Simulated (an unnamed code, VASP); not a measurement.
## Two plane-wave programs on HfS2

```xyz
3
Lattice="3.5760 0.0000 0.0000 -1.7880 3.1601 0.0000 0.0000 0.0000 30.4303" Properties=species:S:1:pos:R:3 pbc="T T T"
Hf    0.0000    0.0000    9.0000
S     0.0000    2.0978   10.4477
S     1.7880    1.0623    7.5523
```

Change from the starting cell: uniaxial_x strain -2.0%.

Alike in both runs: task single point; functional r2SCAN; k mesh 12 × 12 × 1; no spin polarisation.

|  | VASP | unnamed code |
| --- | --- | --- |
| version | VASP 6.6.1 | unnamed code |
| potentials or method | VASP PAW PBE potentials, release 64 (Hf_pv, S) | plane waves, PAW |
| plane-wave cutoff (eV) | 440 | 500 |
| occupations | gaussian, width 0.01 eV | fixed |
| valence electrons in the cell | 22 | 38 |

```csv
,VASP,unnamed code,unnamed code less VASP
gap on the k mesh at the Fermi level (eV),1.50,1.48,-0.024
rms of the force components (eV/Å),0.041,0.000,-0.0408
```

VASP's potentials were made for PBE, not for r2SCAN. Atom by atom the forces differ by 0.041 eV/Å (rms over components). VASP's potentials hold 22 valence electrons a cell and the unnamed code's 38, so a difference there can come from the potentials and not from the codes. The unnamed code's warnings: xc potential rough in thin density.

Neither program's run includes spin-orbit coupling.

Cost of the runs:

|  | VASP | unnamed code |
| --- | --- | --- |
| wall time | not given | 28 s |
| run on | 1 core | 2 threads |
| processor | virtual AMD Turin | AMD EPYC 7R13 (Zen 3) |
| launch command | `mpirun -np 1 vasp_std > vasp.out` | `dft run input.yaml --threads 2 --pin off --max-ram 20275MiB --backend cpu --events-out ev --progress --plain --runs-dir out` |

Each time is that of a single run on a shared host, so it is rough. A run may also have computed things that aren't shown. The unnamed code was a development build.
